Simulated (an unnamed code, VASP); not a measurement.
**Two plane-wave programs on AgO**

```
CELL_PARAMETERS angstrom
0.00000 2.28760 2.34780
2.28760 0.00000 2.34780
2.28760 2.28760 0.00000
ATOMIC_POSITIONS crystal
Ag 0.00000 0.00000 0.00000
O 0.75000 0.75000 0.75000
```

Change from the starting cell: strain -0.050 along x and y, -0.025 along z, atoms carried along.

Alike in both runs: task single point; functional PBEsol; k mesh 18 × 18 × 18; occupations gaussian, width 0.15 eV; no spin polarisation.

```csv
,VASP,unnamed code
version,VASP 6.6.1,unnamed code
potentials or method,"VASP PAW PBE potentials, release 64 (Ag, O)","scalar-relativistic, plane waves, PAW"
plane-wave cutoff (eV),520,420
valence electrons in the cell,17,25
```

```tsv
	VASP	unnamed code	unnamed code less VASP
gap on the k mesh at the Fermi level (eV)	none	none	-
pressure (GPa)	38.1	38.4	+0.32
traceless stress, the component that is largest in VASP (GPa)	1.40	1.40	+0.003
```

VASP's potentials were made for PBE, not for PBEsol. A gap of «none» marks a metal or a gap that the smearing closes. Both programs put the cell under a high pressure, so it lies far from rest at this level. VASP's potentials hold 17 valence electrons a cell and the unnamed code's 25, so a difference there can come from the potentials and not from the codes.

Cost of the runs:

|  | VASP | unnamed code |
| --- | --- | --- |
| wall time | not given | 24 s |
| run on | 1 core | 1 thread |
| processor | Intel Xeon Platinum 8488C (Sapphire Rapids) | Arm Neoverse V1 |
| launch command | `mpirun -np 1 vasp_std > vasp.out` | `dft run input.yaml --threads 1 --pin off --max-ram 2560MiB --backend cpu --events-out ev --progress --plain --runs-dir out` |

Each time is that of a single run on a shared host, so it is rough. A run may also have computed things that aren't shown. The unnamed code was a development build. These times show the scale of the cost.
